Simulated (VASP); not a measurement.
Set up this calculation in VASP 6.6.1, as the native input.

* Task: single point
* Functional: PBE
* Potentials or basis: VASP PAW PBE potentials, release 64 (Mg, H, Mo_sv)
* Cutoff: 520 eV
* k mesh: 4 × 4 × 4
* Occupations: gaussian, width 0.1 eV
* Spin: no spin polarisation
* Dipole correction: no
* Further INCAR settings: ALGO = Normal; EDIFF = 1e-06; NBANDS = 19

The structure of MgMoH4 lies in POSCAR:

```
MgMoH4
1.0
    3.1650289558      0.0000000000      0.0000000000
    0.0000000000      3.1650289558      0.0000000000
    0.0000000000      0.0000000000      4.5954000880
Mg H Mo
1 4 1
Direct
    0.5000000000      0.5000000000      0.5000000000
    0.5000000000      0.0000000000      0.2260243222
    0.0000000000      0.5000000000      0.7739756778
    0.5000000000      0.0000000000      0.7739756778
    0.0000000000      0.5000000000      0.2260243222
    0.0000000000      0.0000000000      0.0000000000
```

The input as run:

INCAR

```
SYSTEM = MgMoH4
ALGO = Normal
EDIFF = 1E-6
ENCUT = 520
GGA = PE
ISIF = 2
ISMEAR = 0
LASPH = .True.
LCHARG = .False.
LREAL = .False.
LWAVE = .False.
NBANDS = 19
NELM = 60
PREC = Accurate
SIGMA = 0.1
```

KPOINTS

```
k-points
0
Gamma
  4 4 4
  0 0 0
```

Potentials or basis: VASP PAW PBE potentials, release 64 (Mg, H, Mo_sv).

Run with:

```console
$ cat potpaw_PBE.64/Mg/POTCAR potpaw_PBE.64/H/POTCAR potpaw_PBE.64/Mo_sv/POTCAR > POTCAR
$ mpirun -np 1 vasp_std > vasp.out
```

Results of the run:

```yaml
Pressure: -0.4 GPa
Largest_force: 0.015 eV/Å
Band_gap_on_the_k_mesh: zero (bands 10 and 11 overlap by 0.58 eV)
```

Caveat: the k points lie up to 0.50 Å⁻¹ apart, too coarse for converged energies and pressures of a metal.

Run time: 12 s on 1 thread of Intel(R) Xeon(R) Platinum 8488C (Sapphire Rapids), on a shared host, peak memory 0.16 GiB.
